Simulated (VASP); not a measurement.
# P (Cmce) in VASP: single point with PBEsol

Aim: the single point of P with PBEsol.

Everything below comes from runs of VASP 6.6.1. Logs are shortened: lines on timing, memory, paths and dates and some standing lists are left out, and cuts for length are marked.

**1. The cell of the first run**

Symmetry: Cmce, No. 64, orthorhombic system. The conventional cell has a = 3.318 Å, b = 10.293 Å, c = 4.196 Å, α = 90.00°, β = 90.00°, γ = 90.00°. P (site symmetry m) has 3 P at 2.23 to 2.25 Å within 2.9 Å.

**2. Single point, PBEsol**

INCAR reads:

```
  PREC = Accurate
  ENCUT = 520
  EDIFF = 1E-7
  ISMEAR = 0
  SIGMA = 0.1
  LREAL = F
  LASPH = T
  NELM = 80
  ALGO = Normal
  ISIF = 2
  LWAVE = F
  LCHARG = F
  GGA = PS
  NBANDS = 18
```

KPOINTS reads:

```
Automatic mesh
0
Gamma
  14 14 10
```

POSCAR reads:

```
P
1.0
    1.6591643277     -5.1464749200      0.0000000000
    1.6591643277      5.1464749200      0.0000000000
    0.0000000000      0.0000000000      4.1959566711
P
4
Direct
    0.1052512447      0.8947487553      0.9270919965
    0.6052512447      0.3947487553      0.5729080035
    0.8947487553      0.1052512447      0.0729080035
    0.3947487553      0.6052512447      0.4270919965
```

Potentials or basis: VASP PAW PBE potentials, release 64 (P).

Started as:

```sh
$ cat potpaw_PBE.64/P/POTCAR > POTCAR
$ mpirun -np 1 vasp_std > vasp.out
```

OUTCAR:

```text
PREC = Accurate
   ENCUT = 520
   EDIFF = 1E-7
   ISMEAR = 0
   LREAL = F
   LASPH = T
   NELM = 80
   ISIF = 2
   GGA = PS

 ion  position               nearest neighbor table
   1  0.105  0.895  0.927-   2 2.23   2 2.23   3 2.25
   2  0.605  0.395  0.573-   1 2.23   1 2.23   4 2.25
   3  0.895  0.105  0.073-   4 2.23   4 2.23   1 2.25
   4  0.395  0.605  0.427-   3 2.23   3 2.23   2 2.25

  LATTYP: Found a base centered orthorhombic cell.
 ALAT       =     3.3183286554
 B/A-ratio  =     3.1018476194
 C/A-ratio  =     1.2644789311

  Lattice vectors:

 A1 = (   1.6591643277,  -5.1464749200,   0.0000000000)
 A2 = (   1.6591643277,   5.1464749200,   0.0000000000)
 A3 = (   0.0000000000,   0.0000000000,   4.1959566711)

Analysis of symmetry for initial positions (statically):
=====================================================================
 Subroutine PRICEL returns:
 Original cell was already a primitive cell.

 Routine SETGRP: Setting up the symmetry group for a
 base centered orthorhombic supercell.

 Subroutine GETGRP returns: Found  8 space group operations
 (whereof  4 operations were pure point group operations)
 out of a pool of  8 trial point group operations.

The static configuration has the point symmetry C_2h.
 The point group associated with its full space group is D_2h.

Analysis of symmetry for dynamics (positions and initial velocities):
=====================================================================
 Subroutine PRICEL returns:
 Original cell was already a primitive cell.

 Routine SETGRP: Setting up the symmetry group for a
 base centered orthorhombic supercell.

 Subroutine GETGRP returns: Found  8 space group operations
 (whereof  4 operations were pure point group operations)
 out of a pool of  8 trial point group operations.

The dynamic configuration has the point symmetry C_2h.
 The point group associated with its full space group is D_2h.

 Subroutine INISYM returns: Found  8 space group operations
 (whereof  4 operations are pure point group operations),
 and found     1 'primitive' translations

----------------------------------------------------------------------------------------

                                     Primitive cell

  volume of cell :      71.6573

  direct lattice vectors                    reciprocal lattice vectors
     1.659164328 -5.146474920  0.000000000     0.301356527 -0.097153879  0.000000000
     1.659164328  5.146474920  0.000000000     0.301356527  0.097153879  0.000000000
     0.000000000  0.000000000  4.195956671     0.000000000  0.000000000  0.238324673

  length of vectors
     5.407312675  5.407312675  4.195956671     0.316630120  0.316630120  0.238324673

  position of ions in fractional coordinates (direct lattice)
     0.105251245  0.894748755  0.927091997
     0.605251245  0.394748755  0.572908003
     0.894748755  0.105251245  0.072908003
     0.394748755  0.605251245  0.427091997

  ion indices of the primitive-cell ions
   primitive index   ion index
                 1           1
                 2           2
                 3           3
                 4           4

----------------------------------------------------------------------------------------

 KPOINTS: Automatic mesh

Automatic generation of k-mesh.
 Grid dimensions read from file:
 generate k-points for:   14   14   10

 Generating k-lattice:

  Cartesian coordinates                     Fractional coordinates (reciprocal lattice)
     0.021525466 -0.006939563  0.000000000     0.071428571  0.000000000  0.000000000
     0.021525466  0.006939563  0.000000000     0.000000000  0.071428571  0.000000000
     0.000000000  0.000000000  0.023832467     0.000000000  0.000000000  0.100000000

  Length of vectors
     0.022616437  0.022616437  0.023832467

  Shift w.r.t. Gamma in fractional coordinates (k-lattice)
     0.000000000  0.000000000  0.000000000

 Subroutine IBZKPT returns following result:
 ===========================================

 Found    342 irreducible k-points:

 Following reciprocal coordinates:
            Coordinates               Weight
  0.000000  0.000000  0.000000      1.000000
  0.071429  0.000000  0.000000      4.000000
  0.142857 -0.000000  0.000000      4.000000
  0.214286 -0.000000  0.000000      4.000000
  0.285714  0.000000  0.000000      4.000000
  0.357143 -0.000000  0.000000      4.000000
[... 16 lines left out ...]
  0.214286  0.142857  0.000000      4.000000
  0.285714  0.142857  0.000000      4.000000
 [... further k-points ...]
   k-points           NKPTS =    342   k-points in BZ     NKDIM =    342   number of bands    NBANDS=     18
   number of dos      NEDOS =    301   number of ions     NIONS =      4
   total plane-waves  NPLWV =  51200
   dimension x,y,z NGX =    40 NGY =   40 NGZ =   32
   dimension x,y,z NGXF=    80 NGYF=   80 NGZF=   64
   ions per type =               4
   NGX,Y,Z   is equivalent  to a cutoff of  12.30, 12.30, 12.68 a.u.
   NGXF,Y,Z  is equivalent  to a cutoff of  24.60, 24.60, 25.36 a.u.
 SYSTEM =  unknown system
   PREC   = accura    normal or accurate (medium, high low for compatibility)
   ISTART =      0    job   : 0-new  1-cont  2-samecut
   ICHARG =      2    charge: 1-file 2-atom 10-const
   ISPIN  =      1    spin polarized calculation?
   LNONCOLLINEAR =      F non collinear calculations
   LSORBIT =      F    spin-orbit coupling
   LASPH  =      T    aspherical Exc in radial PAW
   ENCUT  =  520.0 eV  38.22 Ry    6.18 a.u.  10.05 10.05  7.80*2*pi/ulx,y,z
   NELM   =     80;   NELMIN=  2; NELMDL= -5     # of ELM steps
   EDIFF  = 0.1E-06   stopping-criterion for ELM
   LREAL  =      F    real-space projection
   EDIFFG = 0.1E-05   stopping-criterion for IOM
   NSW    =      0    number of steps for IOM
   IBRION =     -1    ionic relax: 0-MD 1-quasi-New 2-CG
   NFREE  =      0    steps in history (QN), initial steepest desc. (CG)
   ISIF   =      2    stress and relaxation
   ISYM   =      2    0-nonsym 1-usesym 2-fastsym
   POTIM  = 0.5000    time-step for ionic-motion
   TEBEG  =    0.0;   TEEND  =   0.0 temperature during run
   PSTRESS=    0.0 pullay stress
   NELECT =      20.0000    total number of electrons
   NUPDOWN=      -1.0000    fix difference up-down
   EMIN   =  10.00;   EMAX   =-10.00  energy-range for DOS
   EFERMI =   0.00;   METHOD = LEGACY
   ISMEAR =     0;   SIGMA  =   0.10  broadening in eV -4-tet -1-fermi 0-gaus
   EFERMI_NEDOS =   21; number of points for ismear=-14 and -15
   IALGO  =     38    algorithm
   IMIX   =      4    mixing-type and parameters
     AMIX     =   0.40;   BMIX     =  1.00
     AMIX_MAG =   1.60;   BMIX_MAG =  1.00
  volume/ion in A,a.u.               =      17.91       120.89
  Fermi-wavevector in a.u.,A,eV,Ry     =   1.069871  2.021763 15.573554  1.144624
  Thomas-Fermi vector in A             =   2.205564
   LORBIT       =      0    0 simple, 1 ext, 2 COOP (PROOUT), +10 PAW based schemes
   GGA     = PS    functional components
   LHFCALC =     F    Hartree Fock is set to
   AEXX    =    0.0000 exact exchange contribution
   IVDW    =     0    specifies the selected vdW correction
   LEPSILON=     F    determine dielectric tensor
   LRPA    =     F    only Hartree local field effects (RPA)
 non-spin polarized calculation
 Gauss-broadening in eV      SIGMA  =   0.10
  energy-cutoff  :      520.00
  volume of cell :       71.66
 maximum number of plane-waves:      1948
   NGX = 21   NGY = 21   NGZ = 15

 number of electron      20.0000000 magnetization

 Free energy of the ion-electron system (eV)
  ---------------------------------------------------
  ext. energy  EPLUGINS =         0.00000000
  ---------------------------------------------------
  free energy    TOTEN  =       -23.05002536 eV

  energy without entropy =      -23.04938298  energy(sigma->0) =      -23.04970417

 E-fermi :   7.1498     XC(G=0): -10.3183

 val. band max:        7.1260626435   @ k =   0.4286   0.4286   0.0000
 cond. band min:       7.1542506532   @ k =   0.4286   0.2143   0.0000
 fundamental gap:      0.0281880097
 Fermi energy:         7.1498200221

 k-point     1 :       0.0000    0.0000    0.0000
  band No.  band energies     occupation
      1      -8.7945      2.00000
      2      -5.5011      2.00000
      3      -1.9940      2.00000
      4      -0.0948      2.00000
      5       2.0422      2.00000
      6       2.8707      2.00000
[... 10 lines left out ...]
     17      14.3254      0.00000
     18      14.4582      0.00000

 k-point     2 :       0.0714    0.0000    0.0000
  band No.  band energies     occupation
      1      -8.7299      2.00000
      2      -5.4492      2.00000
      3      -2.0439      2.00000
      4      -0.0273      2.00000
      5       2.1023      2.00000
      6       2.5987      2.00000
[... 10 lines left out ...]
     17      13.7794      0.00000
     18      14.1813      0.00000

 k-point     3 :       0.1429   -0.0000    0.0000
  band No.  band energies     occupation
      1      -8.5367      2.00000
      2      -5.2933      2.00000
      3      -2.2304      2.00000
      4       0.1729      2.00000
      5       1.8264      2.00000
      6       2.2251      2.00000
[... 10 lines left out ...]
     17      12.5385      0.00000
     18      14.0723      0.00000

 k-point     4 :       0.2143   -0.0000    0.0000
  band No.  band energies     occupation
      1      -8.2168      2.00000
      2      -5.0320      2.00000
      3      -2.6353      2.00000
      4       0.4978      2.00000
      5       0.8333      2.00000
      6       1.7561      2.00000
[... 375 lines left out ...]
      4      -0.2940      2.00000
      5       0.7431      2.00000
      6       1.5843      2.00000
[... 10 lines left out ...]
     17      13.4951      0.00000
     18      14.1682      0.00000

 k-point    23 :       0.2143    0.1429    0.0000
  band No.  band energies     occupation
      1      -7.2838      2.00000
      2      -4.0323      2.00000
      3      -3.9666      2.00000
      4      -1.3632      2.00000
      5       1.1750      2.00000
      6       1.7160      2.00000
[... 10 lines left out ...]
     17      13.5345      0.00000
     18      15.2722      0.00000

 k-point    24 :       0.2857    0.1429    0.0000
  band No.  band energies     occupation
      1      -6.6317      2.00000
      2      -4.8591      2.00000
      3      -3.3295      2.00000
      4      -2.3370      2.00000
      5       1.6261      2.00000
      6       2.0063      2.00000
[... 10 lines left out ...]
     17      13.4787      0.00000
     18      14.8404      0.00000

 [... further k-points ...]

------------------------ aborting loop because EDIFF is reached ----------------------------------------

  FORCE on cell =-STRESS in cart. coord.  units (eV):
  Direction    XX          YY          ZZ          XY          YZ          ZX
  --------------------------------------------------------------------------------------
  -------------------------------------------------------------------------------------
  Total       -0.0378972     -0.0675701     -0.0115975      0.0000000      0.0000000      0.0000000
  in kB       -0.8473406     -1.5107920     -0.2593084      0.0000000      0.0000000      0.0000000
  external PRESSURE =      -0.8724803 kB  Pullay stress =       0.0000000 kB

 VOLUME and BASIS-vectors are now :
 -----------------------------------------------------------------------------
  energy-cutoff  :      520.00
  volume of cell :       71.66
      direct lattice vectors                 reciprocal lattice vectors
     1.659164328 -5.146474920  0.000000000     0.301356527 -0.097153879  0.000000000
     1.659164328  5.146474920  0.000000000     0.301356527  0.097153879  0.000000000
     0.000000000  0.000000000  4.195956671     0.000000000  0.000000000  0.238324673

 POSITION                                       TOTAL-FORCE (eV/Angst)
 -----------------------------------------------------------------------------------
      1.65916      4.06313      3.89004         0.000000      0.024071     -0.018729
      1.65916     -1.08335      2.40390         0.000000      0.024071      0.018729
      1.65916     -4.06313      0.30592         0.000000     -0.024071      0.018729
      1.65916      1.08335      1.79206         0.000000     -0.024071     -0.018729
 -----------------------------------------------------------------------------------
    total drift:                                0.000000     -0.000000     -0.000000

  FREE ENERGIE OF THE ION-ELECTRON SYSTEM (eV)
  ---------------------------------------------------
  free  energy   TOTEN  =       -23.0500253629 eV

  energy  without entropy=      -23.0493829819  energy(sigma->0) =      -23.04970417
```

Wall time 2.9 min (1 thread of Intel Xeon 6975P-C (Granite Rapids), shared host); peak memory 0.43 GiB.

What came out:

- Free energy: -23.0500 eV
- Pressure: -0.1 GPa
- Largest force: 0.030 eV/Å
- Band gap on the k mesh: zero (bands 10 and 11 overlap by 0.27 eV)

Forces in eV/Å, atoms in the order of the input:
```
P    0.000  0.024 -0.019
P    0.000  0.024  0.019
P    0.000 -0.024  0.019
P    0.000 -0.024 -0.019
```

Levels at points of the mesh, in eV from the Fermi level:
| k point | band 6 | band 7 | band 8 | band 9 | band 10 | band 11 | band 12 | band 13 | band 14 | band 15 |
| --- | --- | --- | --- | --- | --- | --- | --- | --- | --- | --- |
| (0.00, 0.00, 0.00) | -4.28 | -4.02 | -2.88 | -2.57 | -1.33 | 0.96 | 1.19 | 1.91 | 3.41 | 5.48 |
| (0.50, 0.00, 0.00) | -5.02 | -3.22 | -3.22 | -2.65 | -2.65 | 0.80 | 0.80 | 1.03 | 1.03 | 3.34 |
| (0.50, 0.50, 0.00) | -5.24 | -4.28 | -2.12 | -1.82 | -0.39 | 0.50 | 0.61 | 2.45 | 3.15 | 5.72 |
| (0.00, 0.00, 0.50) | -5.09 | -3.04 | -3.04 | -0.89 | -0.89 | 1.49 | 1.49 | 2.30 | 2.30 | 5.25 |
| (0.50, 0.00, 0.50) | -5.86 | -5.72 | -5.72 | -2.07 | -2.07 | 1.58 | 1.58 | 4.64 | 4.64 | 6.15 |
| (0.50, 0.50, 0.50) | -3.11 | -2.45 | -2.45 | -1.27 | -1.27 | 1.32 | 1.32 | 2.68 | 2.68 | 2.83 |

Caveat: the PAW data sets were made with another functional, which shifts forces and pressure a little.

The gap in the log of VASP goes by the Fermi energy; the results here count the filled bands.